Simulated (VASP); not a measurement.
# Al2Cu (P-1) in VASP: single point with PBEsol

Aim: the single point of Al2Cu with PBEsol.

All numbers are computed with VASP 6.6.1; they aren't measurements. Logs are shortened: lines on timing, memory, paths and dates and some standing lists are left out, and cuts for length are marked.

## Step 1: The cell of the first run

The typed cell holds 9 atoms: a = 4.049 Å, b = 4.049 Å, c = 9.992 Å, α = 86.52°, β = 86.51°, γ = 120.00°.

## Step 2: Single point, PBEsol (the part above a cut slid along it)

Contents of INCAR:

```
ALGO     = Fast           # electronic algorithm
EDIFF    = 1E-6           # SCF threshold, eV
ENCUT    = 520            # plane-wave cutoff, eV
GGA      = PS             # functional
ISIF     = 2              # what is computed and relaxed
ISMEAR   = 0              # smearing method
KPAR     = 4            
LASPH    = T              # aspherical terms in the spheres
LCHARG   = F              # write CHGCAR
LREAL    = F              # projectors in reciprocal space
LWAVE    = F              # write WAVECAR
NBANDS   = 36             # bands
NELM     = 100            # most SCF steps
PREC     = Accurate       # precision mode
SIGMA    = 0.15           # smearing width, eV
```

Contents of KPOINTS:

```
k-points
0
Gamma
  13 13 5
```

Contents of POSCAR:

```
Al2Cu
1.0
   -2.0246315446      2.0246315446     -2.8630136682
   -2.0246315446     -2.0246315446      2.8630136682
   -1.2147789268      8.0985261782      5.7260273364
Al Cu
6 3
Direct
   -0.2749950000     -0.2749950000      0.9166500000
    0.2583383333      0.5916716667      0.2499833333
    0.4916716667      0.1583383333      0.5833166667
    0.1083383333      0.4416716667      0.7499833333
    0.6416716667      0.3083383333      0.0833166667
   -0.1249950000     -0.1249950000      0.4166500000
    0.4166716667      0.0833383333      0.8333166667
   -0.0499950000     -0.0499950000      0.1666500000
    0.1833383333      0.5166716667      0.4999833333
```

Potentials or basis: VASP PAW PBE potentials, release 64 (Al, Cu).

Run with:

```sh
cat potpaw_PBE.64/Al/POTCAR potpaw_PBE.64/Cu/POTCAR > POTCAR
mpirun -np 4 vasp_std > vasp.out
```

OUTCAR:

```text
EDIFF = 1E-6
   ENCUT = 520
   GGA = PS
   ISIF = 2
   ISMEAR = 0
   LASPH = T
   LREAL = F
   NELM = 100
   PREC = Accurate

 ion  position               nearest neighbor table
   1  0.725  0.725  0.917-   5 2.18   7 2.48   7 2.48   7 2.48   8 2.76   4 2.86   4 2.86   4 2.86
                             5 3.11
   2  0.258  0.592  0.250-   8 2.48   9 2.48   8 2.48   8 2.48   6 2.86   5 2.86   5 2.86   5 2.86
                             6 2.86   6 2.86
   3  0.492  0.158  0.583-   9 2.48   7 2.48   9 2.48   9 2.48   6 2.86   4 2.86   4 2.86   4 2.86
                             6 2.86   6 2.86
   4  0.108  0.442  0.750-   7 2.48   9 2.48   7 2.48   7 2.48   1 2.86   3 2.86   3 2.86   3 2.86
                             1 2.86   1 2.86
   5  0.642  0.308  0.083-   1 2.18   8 2.48   8 2.48   8 2.48   7 2.76   2 2.86   2 2.86   2 2.86
                             1 3.11
   6  0.875  0.875  0.417-   9 2.48   8 2.48   9 2.48   9 2.48   2 2.86   3 2.86   2 2.86   3 2.86
                             2 2.86   3 2.86
   7  0.417  0.083  0.833-   1 2.48   4 2.48   3 2.48   1 2.48   1 2.48   4 2.48   4 2.48   5 2.76

   8  0.950  0.950  0.167-   5 2.48   2 2.48   6 2.48   5 2.48   2 2.48   2 2.48   5 2.48   1 2.76

   9  0.183  0.517  0.500-   6 2.48   3 2.48   2 2.48   4 2.48   6 2.48   6 2.48   3 2.48   3 2.48

  LATTYP: Found a triclinic cell.
 ALAT       =     4.0492630892
 B/A-ratio  =     0.9999567424
 C/A-ratio  =     2.4677224209
 COS(alpha) =     0.0607173050
 COS(beta)  =     0.1215695888
 COS(gamma) =     0.5000216297

  Lattice vectors:

 A1 = (  -4.0492630892,   0.0000000000,   0.0000000000)
 A2 = (  -2.0246315446,  -2.0246315446,   2.8630136682)
 A3 = (  -1.2147789268,   8.0985261782,   5.7260273364)

Analysis of symmetry for initial positions (statically):
=====================================================================
 Subroutine PRICEL returns:
 Original cell was already a primitive cell.

 Routine SETGRP: Setting up the symmetry group for a
 triclinic supercell.

 Subroutine GETGRP returns: Found  2 space group operations
 (whereof  1 operations were pure point group operations)
 out of a pool of  2 trial point group operations.

The static configuration has the point symmetry C_1 .
 The point group associated with its full space group is S_2 .

Analysis of symmetry for dynamics (positions and initial velocities):
=====================================================================
 Subroutine PRICEL returns:
 Original cell was already a primitive cell.

 Routine SETGRP: Setting up the symmetry group for a
 triclinic supercell.

 Subroutine GETGRP returns: Found  2 space group operations
 (whereof  1 operations were pure point group operations)
 out of a pool of  2 trial point group operations.

The dynamic configuration has the point symmetry C_1 .
 The point group associated with its full space group is S_2 .

 Subroutine INISYM returns: Found  2 space group operations
 (whereof  1 operations are pure point group operations),
 and found     1 'primitive' translations

----------------------------------------------------------------------------------------

                                     Primitive cell

  volume of cell :     140.8305

  direct lattice vectors                    reciprocal lattice vectors
    -2.024631545  2.024631545 -2.863013668    -0.246958515  0.057623654 -0.133891548
    -2.024631545 -2.024631545  2.863013668    -0.246958515 -0.107015357  0.098963318
    -1.214778927  8.098526178  5.726027336     0.000000000  0.082319505  0.058213717

  length of vectors
     4.049087928  4.049087928  9.992457313     0.286768095  0.286765642  0.100823300

  position of ions in fractional coordinates (direct lattice)
     0.725005000  0.725005000  0.916650000
     0.258338333  0.591671667  0.249983333
     0.491671667  0.158338333  0.583316667
     0.108338333  0.441671667  0.749983333
     0.641671667  0.308338333  0.083316667
     0.875005000  0.875005000  0.416650000
     0.416671667  0.083338333  0.833316667
     0.950005000  0.950005000  0.166650000
     0.183338333  0.516671667  0.499983333

  ion indices of the primitive-cell ions
   primitive index   ion index
                 1           1
                 2           2
                 3           3
                 4           4
                 5           5
                 6           6
                 7           7
                 8           8
                 9           9

----------------------------------------------------------------------------------------

 KPOINTS: k-points

Automatic generation of k-mesh.
 Grid dimensions read from file:
 generate k-points for:   13   13    5

 Generating k-lattice:

  Cartesian coordinates                     Fractional coordinates (reciprocal lattice)
    -0.018996809  0.004432589 -0.010299350     0.076923077  0.000000000  0.000000000
    -0.018996809 -0.008231951  0.007612563    -0.000000000  0.076923077 -0.000000000
     0.000000000  0.016463901  0.011642743     0.000000000 -0.000000000  0.200000000

  Length of vectors
     0.022059084  0.022058896  0.020164660

  Shift w.r.t. Gamma in fractional coordinates (k-lattice)
     0.000000000  0.000000000  0.000000000

 Subroutine IBZKPT returns following result:
 ===========================================

 Found    423 irreducible k-points:

 Following reciprocal coordinates:
            Coordinates               Weight
  0.000000  0.000000  0.000000      1.000000
  0.076923  0.000000  0.000000      2.000000
  0.153846 -0.000000  0.000000      2.000000
  0.230769 -0.000000  0.000000      2.000000
  0.307692 -0.000000  0.000000      2.000000
  0.384615 -0.000000 -0.000000      2.000000
[... 16 lines left out ...]
  0.153846  0.153846 -0.000000      2.000000
  0.230769  0.153846  0.000000      2.000000
 [... further k-points ...]
   k-points           NKPTS =    423   k-points in BZ     NKDIM =    423   number of bands    NBANDS=     36
   number of dos      NEDOS =    301   number of ions     NIONS =      9
   total plane-waves  NPLWV =  72000
   dimension x,y,z NGX =    30 NGY =   30 NGZ =   80
   dimension x,y,z NGXF=    60 NGYF=   60 NGZF=  160
   ions per type =               6   3
   NGX,Y,Z   is equivalent  to a cutoff of  12.32, 12.32, 13.31 a.u.
   NGXF,Y,Z  is equivalent  to a cutoff of  24.63, 24.63, 26.62 a.u.
 SYSTEM =  unknown system
   PREC   = accura    normal or accurate (medium, high low for compatibility)
   ISTART =      0    job   : 0-new  1-cont  2-samecut
   ICHARG =      2    charge: 1-file 2-atom 10-const
   ISPIN  =      1    spin polarized calculation?
   LNONCOLLINEAR =      F non collinear calculations
   LSORBIT =      F    spin-orbit coupling
   LASPH  =      T    aspherical Exc in radial PAW
   ENCUT  =  520.0 eV  38.22 Ry    6.18 a.u.   7.53  7.53 18.58*2*pi/ulx,y,z
   NELM   =    100;   NELMIN=  2; NELMDL= -5     # of ELM steps
   EDIFF  = 0.1E-05   stopping-criterion for ELM
   LREAL  =      F    real-space projection
   EDIFFG = 0.1E-04   stopping-criterion for IOM
   NSW    =      0    number of steps for IOM
   IBRION =     -1    ionic relax: 0-MD 1-quasi-New 2-CG
   NFREE  =      0    steps in history (QN), initial steepest desc. (CG)
   ISIF   =      2    stress and relaxation
   ISYM   =      2    0-nonsym 1-usesym 2-fastsym
   POTIM  = 0.5000    time-step for ionic-motion
   TEBEG  =    0.0;   TEEND  =   0.0 temperature during run
   PSTRESS=    0.0 pullay stress
   NELECT =      51.0000    total number of electrons
   NUPDOWN=      -1.0000    fix difference up-down
   EMIN   =  10.00;   EMAX   =-10.00  energy-range for DOS
   EFERMI =   0.00;   METHOD = LEGACY
   ISMEAR =     0;   SIGMA  =   0.15  broadening in eV -4-tet -1-fermi 0-gaus
   EFERMI_NEDOS =   21; number of points for ismear=-14 and -15
   IALGO  =     68    algorithm
   IMIX   =      4    mixing-type and parameters
     AMIX     =   0.40;   BMIX     =  1.00
     AMIX_MAG =   1.60;   BMIX_MAG =  1.00
  volume/ion in A,a.u.               =      15.65       105.60
  Fermi-wavevector in a.u.,A,eV,Ry     =   1.166897  2.205116 18.526366  1.361650
  Thomas-Fermi vector in A             =   2.303405
   LORBIT       =      0    0 simple, 1 ext, 2 COOP (PROOUT), +10 PAW based schemes
   GGA     = PS    functional components
   LHFCALC =     F    Hartree Fock is set to
   AEXX    =    0.0000 exact exchange contribution
   IVDW    =     0    specifies the selected vdW correction
   LEPSILON=     F    determine dielectric tensor
   LRPA    =     F    only Hartree local field effects (RPA)
 non-spin polarized calculation
 RMM-DIIS sequential band-by-band and
 Gauss-broadening in eV      SIGMA  =   0.15
  energy-cutoff  :      520.00
  volume of cell :      140.83
 maximum number of plane-waves:      3822
 NGX is ok and might be reduce to    30

 number of electron      51.0000042 magnetization

 Free energy of the ion-electron system (eV)
  ---------------------------------------------------
  ext. energy  EPLUGINS =         0.00000000
  ---------------------------------------------------
  free energy    TOTEN  =       -37.66191883 eV

  energy without entropy =      -37.62840173  energy(sigma->0) =      -37.64516028

 E-fermi :   7.0922     XC(G=0): -10.6375

 val. band max:        7.0916448490   @ k =   0.0769   0.0769   0.4000
 cond. band min:       7.0933272403   @ k =  -0.0000   0.3077   0.2000
 fundamental gap:      0.0016823913
 Fermi energy:         7.0922374511

 k-point     1 :       0.0000    0.0000    0.0000
  band No.  band energies     occupation
      1      -3.2217      2.00000
      2      -1.7792      2.00000
      3      -1.7452      2.00000
      4       1.8371      2.00000
      5       1.8674      2.00000
      6       2.5026      2.00000
[... 28 lines left out ...]
     35      11.0025      0.00000
     36      11.2490      0.00000

 k-point     2 :       0.0769    0.0000    0.0000
  band No.  band energies     occupation
      1      -3.1499      2.00000
      2      -1.7593      2.00000
      3      -1.6263      2.00000
      4       1.7996      2.00000
      5       1.9369      2.00000
      6       2.5056      2.00000
[... 28 lines left out ...]
     35      11.5437      0.00000
     36      11.6142      0.00000

 k-point     3 :       0.1538   -0.0000    0.0000
  band No.  band energies     occupation
      1      -2.9356      2.00000
      2      -1.6139      2.00000
      3      -1.3582      2.00000
      4       1.7822      2.00000
      5       2.0238      2.00000
      6       2.4647      2.00000
[... 28 lines left out ...]
     35      11.9560      0.00000
     36      12.5400      0.00000
[... 742 lines left out ...]
 k-point    23 :       0.1538    0.1538   -0.0000
  band No.  band energies     occupation
      1      -2.3638      2.00000
      2      -1.1896      2.00000
      3      -0.6919      2.00000
      4       1.7443      2.00000
      5       2.0720      2.00000
      6       2.3188      2.00000
[... 28 lines left out ...]
     35      11.8836      0.00000
     36      12.1488      0.00000

 k-point    24 :       0.2308    0.1538    0.0000
  band No.  band energies     occupation
      1      -1.8774      2.00000
      2      -0.7832      2.00000
      3      -0.1998      2.00000
      4       1.6330      2.00000
      5       2.0030      2.00000
      6       2.2082      2.00000
[... 28 lines left out ...]
     35      12.0329      0.00000
     36      12.7239      0.00000

 [... further k-points ...]

------------------------ aborting loop because EDIFF is reached ----------------------------------------

  FORCE on cell =-STRESS in cart. coord.  units (eV):
  Direction    XX          YY          ZZ          XY          YZ          ZX
  --------------------------------------------------------------------------------------
  -------------------------------------------------------------------------------------
  Total        1.6565852      6.9909810     -0.4766894      4.7061294     -1.6752787      1.8451960
  in kB       18.8463690     79.5338555     -5.4231227     53.5399276    -19.0590378     20.9921258
  external PRESSURE =      30.9857006 kB  Pullay stress =       0.0000000 kB

 VOLUME and BASIS-vectors are now :
 -----------------------------------------------------------------------------
  energy-cutoff  :      520.00
  volume of cell :      140.83
      direct lattice vectors                 reciprocal lattice vectors
    -2.024631545  2.024631545 -2.863013668    -0.246958515  0.057623654 -0.133891548
    -2.024631545 -2.024631545  2.863013668    -0.246958515 -0.107015357  0.098963318
    -1.214778927  8.098526178  5.726027336     0.000000000  0.082319505  0.058213717

 POSITION                                       TOTAL-FORCE (eV/Angst)
 -----------------------------------------------------------------------------------
     -4.04926      7.42351      5.24876        -1.801245     -3.771953      0.366652
     -2.02463      1.34962      2.38575         0.091756     -0.122166     -0.027382
     -2.02463      5.39888      2.38575        -0.025666     -0.018769      0.008541
     -2.02463      5.39888      5.24876        -0.091756      0.122166      0.027382
     -2.02463      1.34962     -0.47726         1.801245      3.771953     -0.366652
     -4.04926      3.37425      2.38575         0.025666      0.018769     -0.008541
     -2.02463      7.42351      3.81726        -0.211438      0.331138      0.192422
     -4.04926      1.34962      0.95424         0.211438     -0.331138     -0.192422
     -2.02463      3.37425      3.81726        -0.000000     -0.000000      0.000000
 -----------------------------------------------------------------------------------
    total drift:                               -0.000000      0.000000     -0.000000

  FREE ENERGIE OF THE ION-ELECTRON SYSTEM (eV)
  ---------------------------------------------------
  free  energy   TOTEN  =       -37.6619188325 eV

  energy  without entropy=      -37.6284017308  energy(sigma->0) =      -37.64516028
```

Wall time 24 min (4 MPI ranks of Oxide Virtual Turin-like, shared host); peak memory 1.5 GiB.

What came out:

```yaml
Free_energy: -37.6619 eV
Pressure: 3.1 GPa
Largest_force: 4.196 eV/Å
Band_gap_on_the_k_mesh: zero (an odd number of electrons rules out a gap without spin polarisation)
```

Forces on the atoms (eV/Å):
```
Al  -1.801 -3.772  0.367
Al   0.092 -0.122 -0.027
Al  -0.026 -0.019  0.009
Al  -0.092  0.122  0.027
Al   1.801  3.772 -0.367
Al   0.026  0.019 -0.009
Cu  -0.211  0.331  0.192
Cu   0.211 -0.331 -0.192
Cu   0.000  0.000  0.000
```

Caveat: the cell differs from its parent crystal (the part above a cut slid along it); the stress differs along the axes, from -1 to 8 GPa; the PAW data sets were made with another functional, which shifts forces and pressure a little.
